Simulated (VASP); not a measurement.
Write the native input for VASP 6.6.1 that does the following.

| Property | Result |
| --- | --- |
| Task | single point |
| Functional | PBE |
| Potentials or basis | VASP PAW PBE potentials, release 64 (Ni, N) |
| Cutoff | 520 eV |
| k mesh | 12 × 12 × 18 |
| Occupations | gaussian, width 0.1 eV |
| Spin | no spin polarisation |
| Dipole correction | no |
| Further INCAR settings | ALGO = Normal; EDIFF = 1e-07; NBANDS = 20 |

The structure of Ni2N lies in POSCAR:

```
Ni2N
1.0
    3.7995710499      0.0000000000      0.0000000000
   -1.8997855249      3.2905250527      0.0000000000
    0.0000000000      0.0000000000      2.4414343470
Ni N
2 1
Direct
    0.3333333333      0.6666666667      0.5000000000
    0.6666666667      0.3333333333      0.5000000000
    0.0000000000      0.0000000000      0.0000000000
```

One way to write it, as run:

INCAR

```
ALGO = Normal
EDIFF = 1E-7
ENCUT = 520
GGA = PE
ISIF = 2
ISMEAR = 0
LASPH = True
LCHARG = False
LREAL = False
LWAVE = False
NBANDS = 20
NELM = 100
PREC = Accurate
SIGMA = 0.1
```

KPOINTS

```
k-points
0
Gamma
  12 12 18
```

Potentials or basis: VASP PAW PBE potentials, release 64 (Ni, N).

Launch:

```bash
$ cat potpaw_PBE.64/Ni/POTCAR potpaw_PBE.64/N/POTCAR > POTCAR
$ mpirun -np 1 vasp_std > vasp.out
```

It gave:

```json
{
 "Pressure": "-0.2 GPa"
}
```

Caveat: the run has no spin polarisation.

It took 61 s on 1 thread of Intel(R) Xeon(R) 6975P-C (Granite Rapids), with other jobs on the host, peak memory 0.21 GiB.
